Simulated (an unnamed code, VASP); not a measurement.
## Sr3Al2O: VASP beside the unnamed code

```
Sr Al O
1.0
     5.38984    0.00000    0.00000
    -2.69492    4.66774    0.00000
     0.00000    0.00000   10.56550
Sr Al O
3 2 1
Direct
  0.00000 0.00000 0.20061
  0.00000 0.00000 0.79939
  0.33333 0.66667 0.50000
  0.66667 0.33333 0.61797
  0.66667 0.33333 0.38203
  0.00000 0.00000 0.00000
```

Alike in both runs: functional PBE; k mesh 6 × 6 × 4; occupations gaussian, width 0.1 eV; no spin polarisation.

The unnamed code relaxed the structure, and its values are those at the end. VASP's run is a single point on that final structure, the one shown.

```csv
,VASP,unnamed code
version,VASP 6.6.1,unnamed code
potentials or method,"VASP PAW PBE potentials, release 64 (Sr_sv, Al, O_h)","scalar-relativistic, plane waves, PAW"
plane-wave cutoff (eV),1340,420
valence electrons in the cell,42,42
```

The unnamed code gave:

| Quantity | Value |
| --- | --- |
| gap on the k mesh at the Fermi level (eV) | none |
| pressure (GPa) | 0.0 |
| rms of the force components (eV/Å) | 0.003 |

Q: Estimate VASP's values.

A: gap on the k mesh at the Fermi level (eV): none; pressure (GPa): 0.1; rms of the force components (eV/Å): 0.060.

A gap of «none» marks a metal or a gap that the smearing closes.

How long it took:

- unnamed code: 8.1 min of wall time on 1 thread of an Intel Xeon at 2.5 GHz (Skylake/Cascade Lake), started by `dft run input.yaml --threads 1 --pin off --max-ram 2560MiB --backend cpu --events-out ev --progress --plain --runs-dir out`.

Each run was timed once on a shared host, so it is rough. The unnamed code's time covers its whole relaxation, of 22 steps. The unnamed code was a development build. These times show the scale of the cost.
